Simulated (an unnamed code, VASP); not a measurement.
**Two plane-wave programs on C**

File POSCAR:

```
C
1.0
    1.2280479700     -2.1270618200      0.0000000000
    1.2280479700      2.1270618200      0.0000000000
    0.0000000000      0.0000000000      7.1732677600
C
4
Direct
    0.5833794600      0.4166205400      0.7531376000
    0.0833794600      0.9166205400      0.2468624000
    0.4166205400      0.5833794600      0.2468624000
    0.9166205400      0.0833794600      0.7531376000
```

File INCAR.step1:

```
SYSTEM = C
ALGO     = Normal         ! electronic algorithm
EDIFF    = 1E-5           ! SCF threshold, eV
ENCUT    = 660            ! plane-wave cutoff, eV
GGA      = PE             ! functional
GGA_COMPAT= .FALSE.      
ISMEAR   = 0              ! smearing method
LASPH    = .TRUE.         ! aspherical terms in the spheres
LCHARG   = .FALSE.        ! write CHGCAR
LREAL    = .FALSE.        ! projectors in reciprocal space
LWAVE    = .TRUE.         ! write WAVECAR
NBANDS   = 16             ! bands
NELM     = 120            ! most SCF steps
PREC     = Accurate       ! precision mode
SIGMA    = 0.1            ! smearing width, eV
```

INCAR.step2

```
SYSTEM = C
ALGO     = Normal         ! electronic algorithm
EDIFF    = 1E-6           ! SCF threshold, eV
ENCUT    = 660            ! plane-wave cutoff, eV
GGA_COMPAT= .FALSE.      
ISIF     = 2              ! what is computed and relaxed
ISMEAR   = 0              ! smearing method
ISTART   = 1            
LASPH    = .TRUE.         ! aspherical terms in the spheres
LCHARG   = .FALSE.        ! write CHGCAR
LMIXTAU  = .TRUE.       
LREAL    = .FALSE.        ! projectors in reciprocal space
LWAVE    = .FALSE.        ! write WAVECAR
METAGGA  = R2SCAN         ! meta-GGA
NBANDS   = 16             ! bands
NELM     = 120            ! most SCF steps
PREC     = Accurate       ! precision mode
SIGMA    = 0.1            ! smearing width, eV
```

Contents of KPOINTS:

```
k-points
0
G
  9 9 4
  0 0 0
```

Input for the unnamed code:

```yaml
crystal:
  lattice:
    - [1.22804797, -2.12706182, 0.0]
    - [1.22804797, 2.12706182, 0.0]
    - [0.0, 0.0, 7.17326776]
  atoms:
    - { symbol: C, position: [0.58337946, 0.41662054, 0.7531376] }
    - { symbol: C, position: [0.08337946, 0.91662054, 0.2468624] }
    - { symbol: C, position: [0.41662054, 0.58337946, 0.2468624] }
    - { symbol: C, position: [0.91662054, 0.08337946, 0.7531376] }
basis:
  ecutwfc: 500
kpoints:
  mp_grid: { grid: [9, 9, 4] }
hamiltonian:
  xc: r2scan
  pseudopotentials: { kind: paw, paw: { folder: soft_1 } }
scf:
  occupations: { method: gaussian, width: 0.1 }
output:
  forces: true
  stress: true
  eigenvalues: true
```

Alike in both runs: task single point; functional r2SCAN; k mesh 9 × 9 × 4; occupations gaussian, width 0.1 eV; no spin polarisation.

|  | VASP | unnamed code |
| --- | --- | --- |
| version | VASP 6.6.1 | unnamed code |
| potentials or method | VASP PAW PBE potentials, release 64 (C) | scalar-relativistic, plane waves, PAW |
| plane-wave cutoff (eV) | 660 | 500 |
| valence electrons in the cell | 16 | 16 |

VASP gave:

* gap on the k mesh at the Fermi level (eV): 0.03
* least direct gap on the mesh (eV): 0.03
* pressure (GPa): -0.1
* traceless stress, the component that is largest in VASP (GPa): -0.87
* rms of the force components (eV/Å): 0.012

Estimate the unnamed code's values.

gap on the k mesh at the Fermi level (eV): 0.03; least direct gap on the mesh (eV): 0.03; pressure (GPa): -0.1; traceless stress, the component that is largest in VASP (GPa): -0.30; rms of the force components (eV/Å): 0.012.

VASP's potentials were made for PBE, not for r2SCAN. Atom by atom the forces differ by 0.000 eV/Å (rms over components).

Time and hardware:

- unnamed code: 7.7 s of wall time on 2 threads of an AMD EPYC (Zen 3), started by `dft run input.yaml --threads 2 --pin off --max-ram 5120MiB --backend cpu --events-out ev --progress --plain --runs-dir out`.

Each time is that of a single run on a host shared with other jobs, which can slow it. A run may also have computed things that aren't shown. The unnamed code was a development build. These times show the scale of the cost.
